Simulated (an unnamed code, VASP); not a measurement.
**Two plane-wave programs on Sr**

```
CELL_PARAMETERS angstrom
0.00000 3.08239 3.08239
3.08239 0.00000 3.08239
3.08239 3.08239 0.00000
ATOMIC_POSITIONS crystal
Sr 0.00000 0.00000 0.00000
```

Alike in both runs: task single point; functional revPBE; k mesh 8 × 8 × 8; occupations gaussian, width 0.025 eV; non-collinear spin, spin-orbit coupling.

|  | VASP | unnamed code |
| --- | --- | --- |
| version | VASP 6.6.1 | unnamed code |
| potentials or method | VASP PAW PBE potentials, release 64 (Sr_sv) | unnamed-code PAW |
| plane-wave cutoff (eV) | 520 | 420 |
| valence electrons in the cell | 10 | 10 |

```csv
,VASP,unnamed code,unnamed code less VASP
pressure (GPa),-0.3,-0.3,+0.01
```

VASP's potentials were made for PBE, not for revPBE.

Run times:

|  | VASP | unnamed code |
| --- | --- | --- |
| wall time | not given | 5 s |
| run on | 1 core | 1 thread |
| processor | Intel Xeon Platinum 8259CL (Skylake/Cascade Lake) | Arm Neoverse V2 |
| launch command | `mpirun -np 1 vasp_ncl > vasp.out` | `dft run input.yaml --threads 1 --pin off --max-ram 2560MiB --backend cpu --events-out ev --progress --plain --runs-dir out` |

Each run was timed once on a shared host, so it is rough. A run may also have computed things that aren't shown. The unnamed code was a development build.
